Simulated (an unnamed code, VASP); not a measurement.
Two plane-wave programs on B2Te

```
CELL_PARAMETERS angstrom
4.69624 0.00000 0.00000
0.00000 4.69624 0.00000
0.00000 0.00000 4.69624
ATOMIC_POSITIONS crystal
B 0.25000 0.25000 0.25000
B 0.25000 0.75000 0.75000
B 0.75000 0.75000 0.25000
B 0.75000 0.25000 0.75000
Te 0.00000 0.00000 0.00000
Te 0.50000 0.50000 0.50000
```

Alike in both runs: task single point; functional PBE; k mesh 4 × 4 × 4; occupations gaussian, width 0.1 eV; no spin polarisation.

|  | VASP | unnamed code |
| --- | --- | --- |
| version | VASP 6.6.1 | unnamed code |
| potentials or method | VASP PAW PBE potentials, release 64 (B, Te) | scalar-relativistic, plane waves, PAW |
| plane-wave cutoff (eV) | 500 | 420 |
| valence electrons in the cell | 24 | 44 |

VASP gave:

* gap on the k mesh at the Fermi level (eV): none
* pressure (GPa): 12.0

Q: Which values does the unnamed code return?

A: gap on the k mesh at the Fermi level (eV): none; pressure (GPa): 11.4.

A gap of «none» marks a metal or a gap that the smearing closes. VASP's potentials hold 24 valence electrons a cell and the unnamed code's 44, so a difference there can come from the potentials and not from the codes.

Spin-orbit coupling is off throughout.

Cost of the runs:

|  | VASP | unnamed code |
| --- | --- | --- |
| wall time | not given | 2.9 s |
| run on | 1 core | 1 thread |
| processor | Intel Xeon 8259CL | Intel Xeon Platinum 8259CL (Skylake/Cascade Lake) |
| launch command | `mpirun -np 1 vasp_std > vasp.out` | `dft run input.yaml --threads 1 --pin off --max-ram 2560MiB --backend cpu --events-out ev --progress --plain --runs-dir out` |

Each run was timed once on a shared host, so it is rough. A run may also have computed things that aren't shown. The unnamed code was a development build. These times show the scale of the cost.
